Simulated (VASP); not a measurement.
Write the native input for VASP 6.6.1 that does the following.

```
Task                   : single point
Functional             : PBE
Potentials or basis    : VASP PAW PBE potentials, release 64 (B, P)
Cutoff                 : 520 eV
k mesh                 : 6 × 6 × 6
Occupations            : gaussian, width 0.01 eV
Spin                   : no spin polarisation
Dipole correction      : no
Further INCAR settings : ALGO = Normal; EDIFF = 1e-06; NBANDS = 11
```

The structure of BP lies in POSCAR:

```
BP
1.0
    0.0756105228      2.3439262068      2.3439262068
    2.3439262068      0.0756105228      2.3439262068
    2.3439262068      2.3439262068      0.0756105228
B P
1 1
Direct
    0.0007084721      0.0007084721      0.0007084721
    0.2492915279      0.2492915279      0.2492915279
```

This cell differs from its parent crystal: strain along [111] +5.0%.

The input as run:

INCAR

```
PREC = Accurate
ENCUT = 520
EDIFF = 1E-6
ISMEAR = 0
SIGMA = 0.01
LREAL = F
LASPH = T
NELM = 100
ALGO = Normal
ISIF = 2
LWAVE = F
LCHARG = F
GGA = PE
NBANDS = 11
```

KPOINTS

```
regular mesh
0
Gamma
  6 6 6
```

Potentials or basis: VASP PAW PBE potentials, release 64 (B, P).

The run is started by

```sh
$ cat potpaw_PBE.64/B/POTCAR potpaw_PBE.64/P/POTCAR > POTCAR
$ mpirun -np 1 vasp_std > vasp.out
```

Results of the run:

```
Pressure               : -5.9 GPa
Largest force          : 0.024 eV/Å
Band gap on the k mesh : 1.13 eV, indirect (least direct gap 2.55 eV)
```

Caveat: the cell differs from its parent crystal (strain along [111] +5.0%).

Run time: 5.8 s on 1 thread of Intel(R) Xeon(R) 6975P-C (Granite Rapids), with other jobs on the host, peak memory 0.15 GiB.
